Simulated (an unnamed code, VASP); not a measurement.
# Two plane-wave programs on HPb

The input INCAR:

```
PREC = Accurate ; ENCUT = 520
EDIFF = 1E-8 ; ISMEAR = -1
SIGMA = 0.05 ; LREAL = False
LASPH = True ; NELM = 100
ALGO = Normal ; ISIF = 2
LWAVE = False ; LCHARG = False
LDIPOL = True ; IDIPOL = 3
DIPOL = 0.5 0.5 0.500 ; GGA = PS
LEFG = True ; NBANDS = 23
```

The input KPOINTS:

```
regular mesh
0
Gamma
  12 12 1
```

File POSCAR:

```
HPb
1.0
    4.9118194290      0.0000000000      0.0000000000
   -2.4559097145      4.2537604043      0.0000000000
    0.0000000000      0.0000000000     20.4218000000
Pb H
2 2
Direct
    0.3333333333      0.6666666667      0.4799438513
    0.6666666667      0.3333333333      0.5200561487
    0.3333333333      0.6666666667      0.3917391839
    0.6666666667      0.3333333333      0.6082608161
```

Input for the unnamed code:

```yaml
crystal:
  lattice:
    - [4.911819429, 0.0, 0.0]
    - [-2.4559097145, 4.2537604043, 0.0]
    - [0.0, 0.0, 20.4218]
  atoms:
    - { symbol: Pb, position: [0.3333333333, 0.6666666667, 0.4799438513] }
    - { symbol: Pb, position: [0.6666666667, 0.3333333333, 0.5200561487] }
    - { symbol: H, position: [0.3333333333, 0.6666666667, 0.3917391839] }
    - { symbol: H, position: [0.6666666667, 0.3333333333, 0.6082608161] }
kpoints:
  mp_grid: { grid: [12, 12, 1] }
  band_path:
    path:
      - [0.0, 0.0, 0.0]
      - [0.5, 0.0, 0.0]
      - [0.3333333333, 0.3333333333, 0.0]
      - [0.0, 0.0, 0.0]
      - [0.0, 0.0, 0.5]
      - [0.5, 0.0, 0.5]
      - [0.3333333333, 0.3333333333, 0.5]
      - [0.0, 0.0, 0.5]
      - [0.5, 0.0, 0.5]
    npoints: 8
scf:
  occupations: { method: fermi_dirac, width: 0.05 }
hamiltonian:
  xc: pbesol
  pseudopotentials: { kind: paw }
output:
  forces: true
  stress: true
  eigenvalues: true
  efg: { contact_densities: true }
  populations: true
efield:
  axis: 3
  amplitude: 0
  dipole_correction: true
```

Alike in both runs: task electric field gradients; functional PBEsol; k mesh 12 × 12 × 1; occupations fermi-dirac, width 0.05 eV; no spin polarisation.

```csv
,VASP,unnamed code
version,VASP 6.6.1,unnamed code
potentials or method,"VASP PAW PBE potentials, release 64 (Pb_d, H)","PAW with the unnamed code's default frozen-core files, scalar-relativistic"
plane-wave cutoff (eV),520,420
valence electrons in the cell,30,30
```

The unnamed code gave:

- rms of the force components (eV/Å): 0.001
- size of Vzz on the site where it differs most (V/Å²): 461.6

**Question.** Which values does VASP return?

**Answer.** rms of the force components (eV/Å): 0.007; size of Vzz on the site where it differs most (V/Å²): 444.2.

VASP's potentials were made for PBE, not for PBEsol. Atom by atom the forces differ by 0.006 eV/Å (rms over components). With one functional, cell and mesh, what is left measures potentials, basis and numerics.

Spin-orbit coupling is off throughout.

Time and hardware:

|  | unnamed code | VASP |
| --- | --- | --- |
| wall time | 15 s | not given |
| run on | 2 threads | 1 core |
| processor | Arm Neoverse V2 | Intel Xeon 6975P-C |
| launch command | `dft run input.yaml --threads 2 --pin off --max-ram 5120MiB --backend cpu --events-out ev --progress --plain --runs-dir out` | `mpirun -np 1 vasp_std > vasp.out` |

Each time is that of a single run on a shared host, so it is rough. A run may also have computed things that aren't shown. The unnamed code was a development build.
